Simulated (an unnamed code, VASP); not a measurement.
Hg: VASP beside the unnamed code

Contents of POSCAR:

```
Hg
1.0
    3.1247003489      0.0000000000      0.0000000000
    0.0000000000      3.1247003489      0.0000000000
    0.0000000000      0.0000000000      3.1247003489
Hg
1
Direct
    0.0000000000      0.0000000000      0.0000000000
```

The input INCAR.step1:

```
SYSTEM = Hg
ALGO = Normal
EDIFF = 1E-4
ENCUT = 520
GGA = PE
ISMEAR = -1
LASPH = .True.
LCHARG = .False.
LREAL = .False.
LWAVE = .True.
NBANDS = 12
NELM = 100
PREC = Accurate
SIGMA = 0.1
```

File INCAR.step2:

```
SYSTEM = Hg
ALGO = Normal
EDIFF = 1E-6
ENCUT = 520
ISIF = 2
ISMEAR = -1
ISTART = 1
LASPH = .True.
LCHARG = .False.
LMIXTAU = .True.
LREAL = .False.
LWAVE = .False.
METAGGA = R2SCAN
NBANDS = 12
NELM = 100
PREC = Accurate
SIGMA = 0.1
```

File KPOINTS:

```
k-points
0
Gamma
  12 12 12
  0 0 0
```

Input for the unnamed code:

```yaml
crystal:
  lattice:
    - [3.1247003489, 0.0, 0.0]
    - [0.0, 3.1247003489, 0.0]
    - [0.0, 0.0, 3.1247003489]
  atoms:
    - { symbol: Hg, position: [0.0, 0.0, 0.0] }
hamiltonian:
  xc: r2scan
  pseudopotentials:
    kind: paw
    paw:
      Hg: "pseudopotentials/Hg.paw"
basis:
  ecutwfc: 500
  fft_grid_basis: typed
kpoints:
  mp_grid: { grid: [12, 12, 12], shift: [0, 0, 0] }
magnetization:
  spin_polarized: false
scf:
  occupations: { method: fermi_dirac, width: 0.1 }
  lower_state_search: "off"
output:
  stress: true
```

Alike in both runs: task single point; functional r2SCAN; k mesh 12 × 12 × 12; occupations fermi-dirac, width 0.1 eV; no spin polarisation.

|  | VASP | unnamed code |
| --- | --- | --- |
| version | VASP 6.6.1 | unnamed code |
| potentials or method | VASP PAW PBE potentials, release 64 (Hg) | plane waves (500 eV) with PAW, scalar-relativistic |
| plane-wave cutoff (eV) | 520 | 500 |
| valence electrons in the cell | 12 | 20 |

VASP gave:

* pressure (GPa): -1.5

**Question.** Estimate the unnamed code's values.

**Answer.** Pressure (GPa): -1.8.

VASP's potentials were made for PBE, not for r2SCAN. VASP's potentials hold 12 valence electrons a cell and the unnamed code's 20, so a difference there can come from the potentials and not from the codes.

Spin-orbit coupling is off throughout.

Cost of the runs:

|  | VASP | unnamed code |
| --- | --- | --- |
| wall time | not given | 5 s |
| run on | 1 core | 1 thread |
| processor | Intel Xeon 6975P-C (Granite Rapids) | Intel Xeon Platinum 8259CL (Skylake/Cascade Lake) |
| launch command | `mpirun -np 1 vasp_std > vasp.out` | `dft run input.yaml --threads 1 --pin off --max-ram 3584MiB --backend cpu --events-out ev --progress --plain --runs-dir out` |

Each time is that of a single run on a host shared with other jobs, which can slow it. A time includes anything else that the run computed. The unnamed code was a development build.
